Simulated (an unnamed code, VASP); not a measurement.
# Two plane-wave programs on Fe

Contents of INCAR:

```
  PREC = Accurate
  ENCUT = 690
  EDIFF = 1E-6
  ISMEAR = -1
  SIGMA = 0.05
  LREAL = False
  LASPH = True
  NELM = 200
  ALGO = Normal
  ISIF = 2
  LWAVE = False
  LCHARG = True
  ISPIN = 2
  MAGMOM = 1.537 -1.537
  LORBIT = 11
  LMAXMIX = 4
  GGA = PE
  LELF = True
  LVHAR = True
  NBANDS = 27
  GGA_COMPAT = False
```

KPOINTS

```
regular mesh
0
Gamma
  15 15 10
```

Contents of POSCAR:

```
Fe
1.0
    2.3886788655      0.0000000000      0.0000000000
    0.0000000000      2.3886788655      0.0000000000
    0.0000000000      0.0000000000      3.6314070637
Fe
2
Direct
    1.0000000000      1.0000000000      0.0000000000
    0.5000000000      0.5000000000      0.5000000000
```

Input for the unnamed code:

```yaml
crystal:
  lattice:
    - [2.3886788655, 0.0, 0.0]
    - [0.0, 2.3886788655, 0.0]
    - [0.0, 0.0, 3.6314070637]
  atoms:
    - { symbol: Fe, position: [1.0, 1.0, 0.0], spin: 1.537 }
    - { symbol: Fe, position: [0.5, 0.5, 0.5], spin: -1.537 }
hamiltonian:
  xc: pbe
  pseudopotentials:
    kind: paw
    paw:
      Fe: "pseudopotentials/Fe.paw"
basis:
  ecutwfc: 420
  fft_grid_basis: typed
kpoints:
  mp_grid: { grid: [15, 15, 10], shift: [0, 0, 0] }
magnetization:
  spin_polarized: true
scf:
  occupations: { method: fermi_dirac, width: 0.05 }
  lower_state_search: "off"
output:
  stress: true
```

Alike in both runs: task single point; functional PBE; k mesh 15 × 15 × 10; occupations fermi-dirac, width 0.05 eV; collinear spin.

```csv
,VASP,unnamed code
version,VASP 6.6.1,unnamed code
potentials or method,"VASP PAW PBE potentials, release 64 (Fe_sv)","plane waves (420 eV) with PAW, scalar-relativistic"
plane-wave cutoff (eV),690,420
valence electrons in the cell,32,32
```

VASP gave:

```
pressure (GPa)                                                : 7.3
traceless stress, the component that is largest in VASP (GPa) : -2.21
net moment per atom (μB)                                      : 0.00
size of the moment on the site where the two differ most (μB) : 1.37
```

Q: What did the unnamed code give for the same quantities?

A: Pressure (GPa): 9.0; traceless stress, the component that is largest in VASP (GPa): -2.35; net moment per atom (μB): 0.00; size of the moment on the site where the two differ most (μB): 1.40.

Site moments also hang on the region over which each program counts them.

Run times:

|  | unnamed code | VASP |
| --- | --- | --- |
| wall time | 29 s | not given |
| run on | 1 thread | 1 core |
| processor | Intel Xeon Platinum 8259CL (Skylake/Cascade Lake) | Intel Xeon Platinum 8259CL (Skylake/Cascade Lake) |
| launch command | `dft run input.yaml --threads 1 --pin off --max-ram 3584MiB --backend cpu --events-out ev --progress --plain --runs-dir out` | `mpirun -np 1 vasp_std > vasp.out` |

Each run was timed once on a host shared with other jobs, which can slow it. A run may also have computed things that aren't shown. The unnamed code was a development build. These times show the scale of the cost.
